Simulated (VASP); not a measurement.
Wanted: the native input for a VASP 6.6.1 run.

```
Task                   : single point
Functional             : PBE
Dispersion             : D3(BJ)
Potentials or basis    : VASP PAW PBE potentials, release 64 (Si, O)
Cutoff                 : 520 eV
k mesh                 : 2 × 2 × 2, shifted
Occupations            : fermi-dirac, width 0.2241 eV
Spin                   : no spin polarisation
Dipole correction      : no
Further INCAR settings : LREAL = Auto; ALGO = Normal; EDIFF = 1e-06; NBANDS = 63
```

The structure of SiO2 lies in POSCAR:

```
SiO2
1.0
    0.0000000000      0.0000000000      5.3265653958
    0.0000000000     -8.6298617652      0.0000000000
    7.3085432174      4.3149308826     -2.6632826979
Si O
6 12
Direct
    0.7569376955     -0.0014044362      0.9840593106
    0.3568051025      0.6836125559      0.3084083836
    0.1322572275      0.3263678372      0.6858842933
    0.2399035884     -0.0284942496     -0.0342497804
    0.8845952073      0.6624598024      0.3171203797
    0.6197442125      0.3551968578      0.7284818385
    0.5683519422      0.7006290258      0.2131796931
    0.3524420404      0.3988397933      0.6227692530
    0.9480188590     -0.0304483594      0.8358186876
    0.5081382182      0.0927928190     -0.0316461151
    0.1628025681      0.8376526198      0.3963681836
    0.8538136840      0.4442124129      0.8951326968
    0.1361959550      0.5117446852      0.2556036059
    0.8576169107      0.2635594122      0.5526786775
    0.4579567880      0.8370729849      0.9219974213
    0.0505950414      1.0199693856      0.1042152967
    0.7497957225      0.6397345076      0.4537760675
    0.3713997172      0.2882104967      0.7981795861
```

This cell differs from its parent crystal: dynamics (nvt nose hoover) at 2600 K, volume x 1.1, from the last frame before.

These files were run (other wordings do the same):

INCAR

```
  PREC = Accurate
  ENCUT = 520
  EDIFF = 1E-6
  ISMEAR = -1
  SIGMA = 0.2241
  LREAL = Auto
  LASPH = True
  NELM = 100
  ALGO = Normal
  ISIF = 2
  LWAVE = False
  LCHARG = False
  GGA = PE
  IVDW = 12
  NBANDS = 63
```

KPOINTS

```
Automatic mesh
0
Gamma
  2 2 2
  0.5 0.5 0.5
```

Potentials or basis: VASP PAW PBE potentials, release 64 (Si, O).

Command:

```console
$ cat potpaw_PBE.64/Si/POTCAR potpaw_PBE.64/O/POTCAR > POTCAR
$ mpirun -np 1 vasp_std > vasp.out
```

Results of the run:

- Pressure: -0.8 GPa
- Largest force: 7.260 eV/Å
- Band gap on the k mesh: 2.27 eV, indirect (least direct gap 2.28 eV)
- Dispersion energy per atom: -0.090 eV

Caveat: the k points lie up to 0.63 Å⁻¹ apart; forces of over 1 eV/Å act on the atoms, so gaps and moduli don't describe the material at rest.

Wall time 3.9 min on 1 thread of Intel(R) Xeon(R) Platinum 8259CL CPU @ 2.50GHz (Skylake/Cascade Lake), on a shared host, peak memory 0.43 GiB.
